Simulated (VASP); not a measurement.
# BN (P6_3mc) in VASP: elastic constants with PBEsol

Aim: the elastic constants of BN with PBEsol.

All numbers are computed with VASP 6.6.1; they aren't measurements. Logs are shortened: lines on timing, memory, paths and dates and some standing lists are left out, and cuts for length are marked.

### 1 The cell of the first run

It takes space group P6_3mc (No. 186, hexagonal). The conventional cell has a = 2.526 Å, b = 2.526 Å, c = 4.179 Å, α = 90.00°, β = 90.00°, γ = 120.00°. B (site symmetry 3m) has 4 N at 1.55 to 1.56 Å within 2.1 Å. N (site symmetry 3m) has 4 B at 1.55 to 1.56 Å within 2.1 Å.

### 2 Elastic constants, PBEsol

The input, INCAR:

```
SYSTEM = BN
PREC = Accurate
ENCUT = 600
EDIFF = 1E-8
ISMEAR = 0
SIGMA = 0.01
LREAL = .False.
LASPH = .True.
NELM = 120
ALGO = Normal
ISIF = 3
LWAVE = .False.
LCHARG = .True.
GGA = PS
NBANDS = 16
IBRION = 6
NFREE = 2
POTIM = 0.015
NSW = 1
GGA_COMPAT = .False.
```

The input, KPOINTS:

```
Automatic mesh
0
Gamma
  12 12 6
  0 0 0
```

The input, POSCAR:

```
BN
1.0
    2.5260461568      0.0000000000      0.0000000000
   -1.2630230784      2.1876201429      0.0000000000
    0.0000000000      0.0000000000      4.1791181324
B N
2 2
Direct
    0.6666666667      0.3333333333      0.9996631398
    0.3333333333      0.6666666667      0.4996631398
    0.6666666667      0.3333333333      0.6253368602
    0.3333333333      0.6666666667      0.1253368602
```

Potentials or basis: VASP PAW PBE potentials, release 64 (B, N).

Command:

```bash
> cat potpaw_PBE.64/B/POTCAR potpaw_PBE.64/N/POTCAR > POTCAR
> mpirun -np 1 vasp_std > vasp.out
```

OUTCAR:

```text
SYSTEM = BN
   PREC = Accurate
   ENCUT = 600
   EDIFF = 1E-8
   ISMEAR = 0
   LREAL = .False.
   LASPH = .True.
   NELM = 120
   ISIF = 3
   GGA = PS
   IBRION = 6
   NFREE = 2
   POTIM = 0.015
   NSW = 1

 ion  position               nearest neighbor table
   1  0.667  0.333  1.000-   4 1.55   4 1.55   4 1.55   3 1.56
   2  0.333  0.667  0.500-   3 1.55   3 1.55   3 1.55   4 1.56
   3  0.667  0.333  0.625-   2 1.55   2 1.55   2 1.55   1 1.56
   4  0.333  0.667  0.125-   1 1.55   1 1.55   1 1.55   2 1.56

  LATTYP: Found a hexagonal cell.
 ALAT       =     2.5260461568
 C/A-ratio  =     1.6544108353

  Lattice vectors:

 A1 = (   2.5260461568,   0.0000000000,   0.0000000000)
 A2 = (  -1.2630230784,   2.1876201429,   0.0000000000)
 A3 = (   0.0000000000,   0.0000000000,   4.1791181324)

Analysis of symmetry for initial positions (statically):
=====================================================================
 Subroutine PRICEL returns:
 Original cell was already a primitive cell.

 Routine SETGRP: Setting up the symmetry group for a
 hexagonal supercell.

 Subroutine GETGRP returns: Found 12 space group operations
 (whereof  6 operations were pure point group operations)
 out of a pool of 24 trial point group operations.

The static configuration has the point symmetry C_3v.
 The point group associated with its full space group is C_6v.

Analysis of symmetry for dynamics (positions and initial velocities):
=====================================================================
 Subroutine PRICEL returns:
 Original cell was already a primitive cell.

 Routine SETGRP: Setting up the symmetry group for a
 hexagonal supercell.

 Subroutine GETGRP returns: Found 12 space group operations
 (whereof  6 operations were pure point group operations)
 out of a pool of 24 trial point group operations.

The dynamic configuration has the point symmetry C_3v.
 The point group associated with its full space group is C_6v.

 Subroutine INISYM returns: Found 12 space group operations
 (whereof  6 operations are pure point group operations),
 and found     1 'primitive' translations

----------------------------------------------------------------------------------------

                                     Primitive cell

  volume of cell :      23.0939

  direct lattice vectors                    reciprocal lattice vectors
     2.526046157  0.000000000  0.000000000     0.395875585  0.228558876  0.000000000
    -1.263023078  2.187620143  0.000000000     0.000000000  0.457117751  0.000000000
     0.000000000  0.000000000  4.179118132     0.000000000  0.000000000  0.239284932

  length of vectors
     2.526046157  2.526046157  4.179118132     0.457117751  0.457117751  0.239284932

  position of ions in fractional coordinates (direct lattice)
     0.666666667  0.333333333  0.999663140
     0.333333333  0.666666667  0.499663140
     0.666666667  0.333333333  0.625336860
     0.333333333  0.666666667  0.125336860

  ion indices of the primitive-cell ions
   primitive index   ion index
                 1           1
                 2           2
                 3           3
[... 118 lines left out ...]
  ext. energy  EPLUGINS =         0.00000000
  ---------------------------------------------------
  free energy    TOTEN  =       -36.62237258 eV

  energy without entropy =      -36.62237258  energy(sigma->0) =      -36.62237258

------------------------ aborting loop because EDIFF is reached ----------------------------------------

  FORCE on cell =-STRESS in cart. coord.  units (eV):
  Direction    XX          YY          ZZ          XY          YZ          ZX
  --------------------------------------------------------------------------------------
  -------------------------------------------------------------------------------------
  Total        1.0653987      1.0653987      1.0582681      0.0000000      0.0000000      0.0000000
  in kB       73.9136915     73.9136915     73.4189966      0.0000000      0.0000000      0.0000000
  external PRESSURE =      73.7487932 kB  Pullay stress =       0.0000000 kB
[... 95 lines left out ...]
  FREE ENERGIE OF THE ION-ELECTRON SYSTEM (eV)
  ---------------------------------------------------
  free  energy   TOTEN  =       -36.5893302056 eV

  energy  without entropy=      -36.5893302056  energy(sigma->0) =      -36.58933021

[... ionic steps 4 to 18 ...]

--------------------------------------- Ionic step       19  -------------------------------------------

 number of electron      16.0000002 magnetization

------------------------ aborting loop because EDIFF is reached ----------------------------------------
[... 71 lines left out ...]
--------------------------------------- Ionic step       21  -------------------------------------------

 number of electron      16.0000002 magnetization

 Free energy of the ion-electron system (eV)
  ---------------------------------------------------
  ext. energy  EPLUGINS =         0.00000000
  ---------------------------------------------------
  free energy    TOTEN  =       -36.61795810 eV

  energy without entropy =      -36.61795810  energy(sigma->0) =      -36.61795810

 E-fermi :   7.8414     XC(G=0): -13.1182

 val. band max:        7.7775642879   @ k =   0.0000   0.0000   0.0000
 cond. band min:      12.8010466093   @ k =   0.3333   0.3333   0.0000
 fundamental gap:      5.0234823214
 Fermi energy:         7.8413529455

 k-point     1 :       0.0000    0.0000    0.0000
  band No.  band energies     occupation
      1     -12.8905      2.00000
      2      -8.5764      2.00000
      3      -3.4091      2.00000
      4       5.6087      2.00000
      5       5.6087      2.00000
      6       7.5954      2.00000
[... 433 lines left out ...]
      3      -1.2311      2.00000
      4       0.2472      2.00000
      5       1.6948      2.00000
      6       3.3614      2.00000
[... 8 lines left out ...]
     15      24.1134      0.00000
     16      24.3847      0.00000

 [... further k-points ...]

------------------------ aborting loop because EDIFF is reached ----------------------------------------

  FORCE on cell =-STRESS in cart. coord.  units (eV):
  Direction    XX          YY          ZZ          XY          YZ          ZX
  --------------------------------------------------------------------------------------
  -------------------------------------------------------------------------------------
  Total        1.1021184      1.1021184      1.0386860      0.0000000     -0.0000000      0.0000000
  in kB       76.4611762     76.4611762     72.0604610      0.0000000     -0.0000000      0.0000000
  external PRESSURE =      74.9942712 kB  Pullay stress =       0.0000000 kB
[... 19 lines left out ...]
  FREE ENERGIE OF THE ION-ELECTRON SYSTEM (eV)
  ---------------------------------------------------
  free  energy   TOTEN  =       -36.6179581022 eV

  energy  without entropy=      -36.6179581022  energy(sigma->0) =      -36.61795810

 INTERNAL STRAIN TENSORS FROM STRAINED CELLS
 ============================================

 INTERNAL STRAIN TENSOR FOR ION    1 for displacements in x,y,z  (eV/Angst):
          X           Y           Z          XY          YZ          ZX
  --------------------------------------------------------------------------------
  x     0.00000    -0.00000    -0.00000     3.74649    -0.00000     3.58447
  y     3.76328    -3.78734     0.00000     0.00003     3.58039     0.00008
  z     2.26033     2.26694    -2.26401     0.00012     0.00438     0.00003

 INTERNAL STRAIN TENSORS FROM DISPLACED ATOMS
 ============================================

 INTERNAL STRAIN TENSOR FOR ION    1 for displacements in x,y,z  (eV/Angst):
          X           Y           Z          XY          YZ          ZX
  --------------------------------------------------------------------------------
  x     0.00000     0.00000     0.00000     3.74972    -0.00000     3.58148
  y     3.74972    -3.74972     0.00000     0.00000     3.58148     0.00000
  z     2.24445     2.24445    -2.21996     0.00000     0.00000     0.00000

 INTERNAL STRAIN TENSOR FOR ION    4 for displacements in x,y,z  (eV/Angst):
          X           Y           Z          XY          YZ          ZX
  --------------------------------------------------------------------------------
  x     0.00000     0.00000     0.00000    -5.98793     0.00000    -3.58395
  y    -5.98793     5.98793     0.00000    -0.00000    -3.58396     0.00000
  z    -2.24881    -2.24881     2.22170    -0.00000    -0.00000    -0.00000

 Eigenvectors and eigenvalues of the dynamical matrix
 ----------------------------------------------------

   1 f  =   33.913567 THz   213.085225 2PiTHz 1131.234822 cm-1   140.255179 meV
             X         Y         Z           dx          dy          dz
      1.263023  0.729207  4.177710     0.000000    0.000000   -0.638151
     -0.000000  1.458413  2.088151     0.000000    0.000000    0.638151
      1.263023  0.729207  2.613357    -0.000000   -0.000000   -0.304570
     -0.000000  1.458413  0.523798    -0.000000   -0.000000    0.304570
[... 71 lines left out ...]
  12 f/i=    0.002307 THz     0.014495 2PiTHz    0.076951 cm-1     0.009541 meV
             X         Y         Z           dx          dy          dz
      1.263023  0.729207  4.177710     0.000000   -0.000000    0.466792
     -0.000000  1.458413  2.088151     0.000000   -0.000000    0.466792
      1.263023  0.729207  2.613357     0.000000   -0.000000    0.531136
     -0.000000  1.458413  0.523798     0.000000   -0.000000    0.531136

--------------------------------------------------------------------------------------------------------

 ELASTIC MODULI CONTR FROM IONIC RELAXATION (kBar)
 Direction    XX          YY          ZZ          XY          YZ          ZX
 --------------------------------------------------------------------------------
 XX        -210.3594    154.1840     27.7651     -0.0000      0.0000      0.0000
 YY         154.1840   -210.3594     27.7651      0.0000     -0.0000     -0.0000
 ZZ          27.7651     27.7651    -27.4463     -0.0000      0.0000      0.0000
 XY          -0.0000      0.0000     -0.0000   -182.2717     -0.0000     -0.0000
 YZ           0.0000     -0.0000      0.0000     -0.0000    -67.3901     -0.0000
 ZX           0.0000     -0.0000      0.0000     -0.0000     -0.0000    -67.3901
 --------------------------------------------------------------------------------

 TOTAL ELASTIC MODULI (kBar)
 Direction    XX          YY          ZZ          XY          YZ          ZX
 --------------------------------------------------------------------------------
 XX        9895.9391   1536.7570    669.1874     -0.0000      0.0000      0.0000
 YY        1536.7570   9895.9391    669.1874      0.0000     -0.0000     -0.0000
 ZZ         669.1874    669.1874  11029.9928     -0.0000      0.0000      0.0000
 XY          -0.0000      0.0000     -0.0000   4179.5910     -0.0000     -0.0000
 YZ           0.0000     -0.0000      0.0000     -0.0000   3407.7780     -0.0000
 ZX           0.0000     -0.0000      0.0000     -0.0000     -0.0000   3407.7781
 --------------------------------------------------------------------------------
```

It took 24 min on 1 thread of Intel Xeon Platinum 8259CL at 2.50GHz (Skylake/Cascade Lake), shared host; peak memory 0.4 GiB.

Results:

| Property | Result |
| --- | --- |
| Voigt bulk modulus | 414 GPa |
| Highest phonon frequency at Γ, LO-TO splitting left out | 1131 cm⁻¹ |

Phonon frequencies in cm⁻¹ (negative: imaginary):
```csv
q point,frequencies
"(0.000, 0.000, 0.000)",0 0 0 470 470 992 992 996 1054 1085 1085 1131
```

Elastic tensor in Voigt notation (GPa, in the Cartesian axes of the cell as first typed):
```
 997  161   74    0    0    0
 161  997   74    0    0    0
  74   74 1110    0    0    0
   0    0    0  341    0    0
   0    0    0    0  341    0
   0    0    0    0    0  418
```

Clamped-ion elastic tensor (GPa):
```
1018  146   72    0    0    0
 146 1018   72    0    0    0
  72   72 1113    0    0    0
   0    0    0  348    0    0
   0    0    0    0  348    0
   0    0    0    0    0  436
```

Pressure term: the cell is under a pressure of 7.4 GPa, the mean of the first three numbers on OUTCAR's first "in kB" line. By the convention of its IBRION = 6 tables, VASP leaves the pressure out of the nine constants of the upper-left block (C11, C12, …, C33). The slopes of stress against strain, which give the moduli and decide stability, include it. So 7.4 GPa was added to those nine, and the others, such as C44, are unchanged. That makes C11 997 GPa in place of 990, and the Voigt bulk modulus 414 GPa in place of 406. The table in the OUTCAR excerpt is as VASP printed it.

Caveat: the cell is under stress, which shifts elastic constants; the PAW data sets were made with another functional, which shifts forces and pressure a little.
